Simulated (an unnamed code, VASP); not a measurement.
# ScIr3: VASP beside the unnamed code

```
Sc Ir
1.0
     3.92767    0.00000    0.00000
     0.00000    3.92767    0.00000
     0.00000    0.00000    3.92767
Sc Ir
1 3
Cartesian
  0.0000 0.0000 0.0000
  0.0000 1.9638 1.9638
  1.9638 1.9638 0.0000
  1.9638 0.0000 1.9638
```

Alike in both runs: task relaxation of cell and atoms; functional LDA; k mesh 15 × 15 × 15; occupations fermi-dirac, width 0.1 eV; no spin polarisation.

|  | VASP | unnamed code |
| --- | --- | --- |
| version | VASP 6.6.1 | unnamed code |
| potentials or method | VASP PAW LDA potentials, release 64 (Sc_sv, Ir) | PAW with the unnamed code's default frozen-core files, scalar-relativistic |
| plane-wave cutoff (eV) | 500 | 420 |
| valence electrons in the cell | 38 | 62 |

|  | VASP | unnamed code | unnamed code less VASP |
| --- | --- | --- | --- |
| relaxed volume (Å³/atom) | 14.59 | 14.50 | -0.090 |
| relaxed length of the cell vector where the two differ most in proportion (Å) | 3.879 | 3.871 | -0.0080 |

LDA's correlation is that of Perdew and Zunger in VASP and of Perdew and Wang (1992) in the unnamed code. VASP's potentials hold 38 valence electrons a cell and the unnamed code's 62, so a difference there can come from the potentials and not from the codes.

Neither program's run includes spin-orbit coupling.

How long it took:

|  | VASP | unnamed code |
| --- | --- | --- |
| wall time | not given | 46 s |
| run on | 1 core | 2 threads |
| processor | Intel Xeon 6975P-C | AMD EPYC (Zen 3) |
| launch command | `mpirun -np 1 vasp_std > vasp.out` | `dft run input.yaml --threads 2 --pin off --max-ram 6144MiB --backend cpu --events-out ev --progress --plain --runs-dir out` |

Each run was timed once on a shared host, so it is rough. The unnamed code's time covers its whole relaxation, of 5 steps. The unnamed code was a development build. These times show the scale of the cost.
